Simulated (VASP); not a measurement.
# ZnSe (F-43m) in VASP: further runs

The runs below take ZnSe through single point, with r2SCAN, PBE.

Program: VASP 6.6.1. These are calculated values, not measurements. Logs are shortened: lines on timing, memory, paths and dates and some standing lists are left out, and cuts for length are marked.

### Step 1. The cell of the first run

It takes space group F-43m (No. 216, cubic). The conventional cell has a = 5.665 Å, b = 5.665 Å, c = 5.665 Å, α = 90.00°, β = 90.00°, γ = 90.00°. Within 3.2 Å of Zn (site symmetry -43m) lie 4 Se at 2.45 Å. Within 3.2 Å of Se (site symmetry -43m) lie 4 Zn at 2.45 Å.

### Step 2. Single point, r2SCAN

POSCAR reads:

```
ZnSe
1.0
    0.0000000000      2.8324246788      2.8324246788
    2.8324246788      0.0000000000      2.8324246788
    2.8324246788      2.8324246788      0.0000000000
Zn Se
1 1
Direct
    0.0000000000      0.0000000000      0.0000000000
    0.2500000000      0.2500000000      0.2500000000
```

INCAR.step1 reads:

```
  PREC = Accurate
  ENCUT = 550
  ISMEAR = 0
  SIGMA = 0.01
  LREAL = F
  LASPH = T
  NELM = 120
  NBANDS = 16
  GGA = PE
  ALGO = Normal
  EDIFF = 1E-5
  LWAVE = T
  LCHARG = F
  GGA_COMPAT = F
```

INCAR.step2 reads:

```
  PREC = Accurate
  ENCUT = 550
  EDIFF = 1E-6
  ISMEAR = 0
  SIGMA = 0.01
  LREAL = F
  LASPH = T
  NELM = 120
  ALGO = Normal
  ISIF = 2
  LWAVE = F
  LCHARG = F
  METAGGA = R2SCAN
  LMIXTAU = T
  NBANDS = 16
  ISTART = 1
  GGA_COMPAT = F
```

KPOINTS reads:

```
Automatic mesh
0
Gamma
  4 4 4
```

Potentials or basis: VASP PAW PBE potentials, release 64 (Zn, Se).

Run with:

```
$ cat potpaw_PBE.64/Zn/POTCAR potpaw_PBE.64/Se/POTCAR > POTCAR
$ cp INCAR.step1 INCAR
$ mpirun -np 1 vasp_std > vasp.out
$ cp INCAR.step2 INCAR
$ mpirun -np 1 vasp_std > vasp.out
```

OUTCAR:

```text
PREC = Accurate
   ENCUT = 550
   EDIFF = 1E-6
   ISMEAR = 0
   LREAL = F
   LASPH = T
   NELM = 120
   ISIF = 2
   METAGGA = R2SCAN
   ISTART = 1

 ion  position               nearest neighbor table
   1  0.000  0.000  0.000-   2 2.45   2 2.45   2 2.45   2 2.45
   2  0.250  0.250  0.250-   1 2.45   1 2.45   1 2.45   1 2.45

  LATTYP: Found a face centered cubic cell.
 ALAT       =     5.6648493576

  Lattice vectors:

 A1 = (   0.0000000000,   2.8324246788,   2.8324246788)
 A2 = (   2.8324246788,   0.0000000000,   2.8324246788)
 A3 = (   2.8324246788,   2.8324246788,   0.0000000000)

Analysis of symmetry for initial positions (statically):
=====================================================================
 Subroutine PRICEL returns:
 Original cell was already a primitive cell.

 Routine SETGRP: Setting up the symmetry group for a
 face centered cubic supercell.

 Subroutine GETGRP returns: Found 24 space group operations
 (whereof 24 operations were pure point group operations)
 out of a pool of 48 trial point group operations.

The static configuration has the point symmetry T_d .

Analysis of symmetry for dynamics (positions and initial velocities):
=====================================================================
 Subroutine PRICEL returns:
 Original cell was already a primitive cell.

 Routine SETGRP: Setting up the symmetry group for a
 face centered cubic supercell.

 Subroutine GETGRP returns: Found 24 space group operations
 (whereof 24 operations were pure point group operations)
 out of a pool of 48 trial point group operations.

The dynamic configuration has the point symmetry T_d .

 Subroutine INISYM returns: Found 24 space group operations
 (whereof 24 operations are pure point group operations),
 and found     1 'primitive' translations

----------------------------------------------------------------------------------------

                                     Primitive cell

  volume of cell :      45.4470

  direct lattice vectors                    reciprocal lattice vectors
     0.000000000  2.832424679  2.832424679    -0.176527201  0.176527201  0.176527201
     2.832424679  0.000000000  2.832424679     0.176527201 -0.176527201  0.176527201
     2.832424679  2.832424679  0.000000000     0.176527201  0.176527201 -0.176527201

[... 62 lines left out ...]
   LSORBIT =      F    spin-orbit coupling
   LASPH  =      T    aspherical Exc in radial PAW
   ENCUT  =  550.0 eV  40.42 Ry    6.36 a.u.   7.66  7.66  7.66*2*pi/ulx,y,z
   NELM   =    120;   NELMIN=  2; NELMDL=  0     # of ELM steps
   EDIFF  = 0.1E-05   stopping-criterion for ELM
   LREAL  =      F    real-space projection
   EDIFFG = 0.1E-04   stopping-criterion for IOM
   NSW    =      0    number of steps for IOM
   IBRION =     -1    ionic relax: 0-MD 1-quasi-New 2-CG
   NFREE  =      0    steps in history (QN), initial steepest desc. (CG)
   ISIF   =      2    stress and relaxation
   ISYM   =      2    0-nonsym 1-usesym 2-fastsym
   POTIM  = 0.5000    time-step for ionic-motion
   TEBEG  =    0.0;   TEEND  =   0.0 temperature during run
   PSTRESS=    0.0 pullay stress
   NELECT =      18.0000    total number of electrons
   NUPDOWN=      -1.0000    fix difference up-down
   EMIN   =  10.00;   EMAX   =-10.00  energy-range for DOS
   EFERMI =   0.00;   METHOD = LEGACY
   ISMEAR =     0;   SIGMA  =   0.01  broadening in eV -4-tet -1-fermi 0-gaus
   EFERMI_NEDOS =   21; number of points for ismear=-14 and -15
   IALGO  =     38    algorithm
   IMIX   =      4    mixing-type and parameters
     AMIX     =   0.40;   BMIX     =  1.00
     AMIX_MAG =   1.60;   BMIX_MAG =  1.00
  volume/ion in A,a.u.               =      22.72       153.35
  Fermi-wavevector in a.u.,A,eV,Ry     =   1.202257  2.271936 19.666157  1.445422
  Thomas-Fermi vector in A             =   2.338043
   LORBIT       =      0    0 simple, 1 ext, 2 COOP (PROOUT), +10 PAW based schemes
   METAGGA = R2SCAN    functional components
   LHFCALC =     F    Hartree Fock is set to
   AEXX    =    0.0000 exact exchange contribution
   IVDW    =     0    specifies the selected vdW correction
   LEPSILON=     F    determine dielectric tensor
   LRPA    =     F    only Hartree local field effects (RPA)
 non-spin polarized calculation
 Gauss-broadening in eV      SIGMA  =   0.01
  energy-cutoff  :      550.00
  volume of cell :       45.45
 maximum number of plane-waves:      1363
 NGX is ok and might be reduce to    32
   NGX = 15   NGY = 15   NGZ = 15

 number of electron      17.9999990 magnetization

 Free energy of the ion-electron system (eV)
  ---------------------------------------------------
  ext. energy  EPLUGINS =         0.00000000
  ---------------------------------------------------
  free energy    TOTEN  =       -24.85150482 eV

  energy without entropy =      -24.85150482  energy(sigma->0) =      -24.85150482

 E-fermi :   1.4241     XC(G=0):  -9.9170

 val. band max:        1.3361447795   @ k =   0.0000   0.0000   0.0000
 cond. band min:       3.1995108743   @ k =   0.0000   0.0000   0.0000
 fundamental gap:      1.8633660948
 Fermi energy:         1.4240640574

 k-point     1 :       0.0000    0.0000    0.0000
  band No.  band energies     occupation
      1     -12.3815      2.00000
      2      -5.3881      2.00000
      3      -5.3881      2.00000
      4      -5.3881      2.00000
      5      -4.9809      2.00000
      6      -4.9809      2.00000
[... 129 lines left out ...]
      3      -5.1657      2.00000
      4      -5.0180      2.00000
      5      -5.0141      2.00000
      6      -4.6795      2.00000
[... 8 lines left out ...]
     15      15.7948      0.00000
     16      16.2535      0.00000

------------------------ aborting loop because EDIFF is reached ----------------------------------------

  FORCE on cell =-STRESS in cart. coord.  units (eV):
  Direction    XX          YY          ZZ          XY          YZ          ZX
  --------------------------------------------------------------------------------------
  -------------------------------------------------------------------------------------
  Total        0.1220308      0.1220308      0.1220308      0.0000000      0.0000000      0.0000000
  in kB        4.3020451      4.3020451      4.3020451      0.0000000      0.0000000      0.0000000
  external PRESSURE =       4.3020451 kB  Pullay stress =       0.0000000 kB

 VOLUME and BASIS-vectors are now :
 -----------------------------------------------------------------------------
  energy-cutoff  :      550.00
  volume of cell :       45.45
      direct lattice vectors                 reciprocal lattice vectors
     0.000000000  2.832424679  2.832424679    -0.176527201  0.176527201  0.176527201
     2.832424679  0.000000000  2.832424679     0.176527201 -0.176527201  0.176527201
     2.832424679  2.832424679  0.000000000     0.176527201  0.176527201 -0.176527201

 POSITION                                       TOTAL-FORCE (eV/Angst)
 -----------------------------------------------------------------------------------
      0.00000      0.00000      0.00000         0.000000     -0.000000     -0.000000
      1.41621      1.41621      1.41621        -0.000000      0.000000      0.000000
 -----------------------------------------------------------------------------------
    total drift:                                0.000000      0.000000     -0.000000

  FREE ENERGIE OF THE ION-ELECTRON SYSTEM (eV)
  ---------------------------------------------------
  free  energy   TOTEN  =       -24.8515048160 eV

  energy  without entropy=      -24.8515048160  energy(sigma->0) =      -24.85150482
```

Run time: 34 s. Hardware: 1 thread of Intel Xeon Platinum 8259CL at 2.50GHz (Skylake/Cascade Lake), shared host; peak memory 0.19 GiB.

What came out:

```
Free energy            : -24.8515 eV
Pressure               : 0.4 GPa
Band gap on the k mesh : 1.86 eV
```

Levels at points of the mesh, in eV from the valence-band top:
| k point | band 6 | band 7 | band 8 | band 9 | band 10 | band 11 | band 12 | band 13 |
| --- | --- | --- | --- | --- | --- | --- | --- | --- |
| (0.00, 0.00, 0.00) | -6.32 | 0.00 | 0.00 | 0.00 | 1.86 | 6.30 | 6.30 | 6.30 |
| (0.50, 0.00, 0.00) | -6.16 | -5.32 | -0.89 | -0.89 | 3.04 | 6.85 | 6.85 | 9.06 |
| (0.50, 0.50, 0.00) | -6.14 | -4.81 | -2.24 | -2.24 | 3.31 | 3.86 | 11.52 | 12.07 |

Caveat: the k points lie up to 0.48 Å⁻¹ apart; the PAW data sets were made with another functional, which shifts forces and pressure a little. r2SCAN opens gaps a little over a GGA but as a rule still falls short of measured ones.

### Step 3. Single point, r2SCAN

POSCAR is that of step 2.

INCAR.step1 reads:

```
SYSTEM = ZnSe
PREC = Accurate
ENCUT = 550
ISMEAR = 0
SIGMA = 0.01
LREAL = .False.
LASPH = .True.
NELM = 120
NBANDS = 16
GGA = PE
ALGO = Normal
EDIFF = 1E-5
LWAVE = .True.
LCHARG = .False.
GGA_COMPAT = .False.
```

INCAR.step2 reads:

```
SYSTEM = ZnSe
PREC = Accurate
ENCUT = 550
EDIFF = 1E-6
ISMEAR = 0
SIGMA = 0.01
LREAL = .False.
LASPH = .True.
NELM = 120
ALGO = Normal
ISIF = 2
LWAVE = .False.
LCHARG = .True.
METAGGA = R2SCAN
LMIXTAU = .True.
LELF = .True.
LVHAR = .True.
NBANDS = 16
ISTART = 1
GGA_COMPAT = .False.
```

KPOINTS reads:

```
Automatic mesh
0
Gamma
  4 4 4
  0 0 0
```

Potentials or basis: VASP PAW PBE potentials, release 64 (Zn, Se).

Run with:

```
$ cat potpaw_PBE.64/Zn/POTCAR potpaw_PBE.64/Se/POTCAR > POTCAR
$ cp INCAR.step1 INCAR
$ mpirun -np 1 vasp_std > vasp.out
$ cp INCAR.step2 INCAR
$ mpirun -np 1 vasp_std > vasp.out
```

Run time: 43 s. Hardware: 1 thread of Intel Xeon Platinum 8259CL at 2.50GHz (Skylake/Cascade Lake), shared host; peak memory 0.18 GiB.

It converged, with:

| Quantity | Value |
| --- | --- |
| Free energy | -24.8515 eV |
| Pressure | 0.4 GPa |
| Band gap on the k mesh | 1.86 eV |

Levels at points of the mesh, in eV from the valence-band top:
```csv
k point,band 7,band 8,band 9,band 10,band 11,band 12
"(0.00, 0.00, 0.00)",0.00,0.00,0.00,1.86,6.30,6.30
"(0.50, 0.00, 0.00)",-5.32,-0.89,-0.89,3.04,6.85,6.85
"(0.50, 0.50, 0.00)",-4.81,-2.24,-2.24,3.31,3.86,11.52
```

Caveat: the k points lie up to 0.48 Å⁻¹ apart; the PAW data sets were made with another functional, which shifts forces and pressure a little.

### Step 4. Single point, PBE

INCAR reads:

```
SYSTEM = ZnSe
PREC = Accurate
ENCUT = 500
EDIFF = 1E-6
ISMEAR = 0
SIGMA = 0.01
LREAL = .False.
LASPH = .True.
NELM = 120
ALGO = Normal
ISIF = 2
LWAVE = .False.
LCHARG = .False.
GGA = PE
NBANDS = 16
GGA_COMPAT = .False.
```

KPOINTS reads:

```
regular mesh
0
Gamma
  8 8 8
  0 0 0
```

POSCAR is that of step 3.

Run with:

```
$ cat potpaw_PBE.64/Zn/POTCAR potpaw_PBE.64/Se/POTCAR > POTCAR
$ mpirun -np 1 vasp_std > vasp.out
```

Run time: 38 s. Hardware: 1 thread of Intel Xeon Platinum 8259CL at 2.50GHz (Skylake/Cascade Lake), shared host; peak memory 0.17 GiB.

The run converged. Its results:

- Free energy: -6.0190 eV
- Pressure: 2.4 GPa
- Band gap on the k mesh: 1.30 eV

Levels at points of the mesh, in eV from the valence-band top:
```tsv
k point	band 6	band 7	band 8	band 9	band 10	band 11	band 12	band 13
(0.00, 0.00, 0.00)	-6.18	0.00	0.00	0.00	1.30	5.80	5.80	5.80
(0.50, 0.00, 0.00)	-6.02	-5.24	-0.87	-0.87	2.55	6.38	6.38	8.58
(0.50, 0.50, 0.00)	-6.00	-4.76	-2.19	-2.19	2.98	3.46	10.75	11.26
```

PBE gaps usually lie below the measured ones, often by a third to a half.
